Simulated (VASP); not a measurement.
## PtS2: relaxation of the atoms with PBE

Crystal: PtS2.

```
Pt S
1.0
     3.57659    0.00000    0.00000
    -1.78830    3.09742    0.00000
     0.00000    0.00000    6.49664
Pt S
1 2
Direct
  0.00000 0.00000 0.00000
  0.33333 0.66667 0.18895
  0.66667 0.33333 0.81105
```

```
Program                : VASP 6.6.1
Task                   : relaxation of the atoms
Functional             : PBE
Potentials or basis    : VASP PAW PBE potentials, release 64 (Pt, S)
Cutoff                 : 520 eV
k mesh                 : 12 × 12 × 6
Occupations            : gaussian, width 0.05 eV
Spin                   : no spin polarisation
Dipole correction      : no
Further INCAR settings : ALGO = Normal; EDIFF = 1e-06; IBRION = 2; EDIFFG = -0.01; NSW = 50
```

```json
{"Energy gained by relaxing": "0.0 meV/atom", "Ionic steps": "3", "Pressure after relaxing": "-0.2 GPa", "Band gap on the k mesh": "1.49 eV (least direct gap 1.59 eV)"}
```

Stress tensor (GPa, compression positive):
```
-0.24  0.00  0.00
 0.00 -0.24  0.00
 0.00  0.00 -0.07
```

The path:
| step | energy change (eV) | largest force (eV/Å) | pressure (GPa) |
| --- | --- | --- | --- |
| 1 | 0.0000 | 0.0364 | -0.35 |
| 2 | -0.0001 | 0.0145 | -0.25 |
| 3 | -0.0001 | 0.0002 | -0.18 |

Final structure:
```
CELL_PARAMETERS angstrom
3.57659 0.00000 0.00000
-1.78830 3.09742 0.00000
0.00000 0.00000 6.49664
ATOMIC_POSITIONS crystal
Pt 0.00000 0.00000 0.00000
S 0.33333 0.66667 0.18850
S 0.66667 0.33333 0.81150
```

Levels at points of the mesh, in eV from the valence-band top:
```tsv
k point	band 8	band 9	band 10	band 11	band 12	band 13	band 14	band 15
(0.00, 0.00, 0.00)	-1.03	-0.42	-0.41	-0.41	3.05	3.05	5.30	5.94
(0.50, 0.00, 0.00)	-2.23	-2.16	-1.78	-1.63	2.59	2.89	5.54	6.78
(0.00, 0.00, 0.50)	-1.11	-0.77	-0.42	-0.42	3.09	3.09	5.88	6.87
(0.50, 0.00, 0.50)	-2.25	-2.13	-1.84	-1.36	2.71	2.82	5.35	6.47
```

Wall time 99 s on 1 thread of AMD EPYC 9755 128-Core Processor, on a shared host, peak memory 0.23 GiB.

Caveat: spin-orbit coupling is left out, which moves the levels of the heavy elements; this functional lacks dispersion, which binds layers or chains, so the pressure and a relaxed spacing across them are unreliable. Expect the measured gap to be larger: semilocal functionals such as PBE lack the derivative discontinuity.
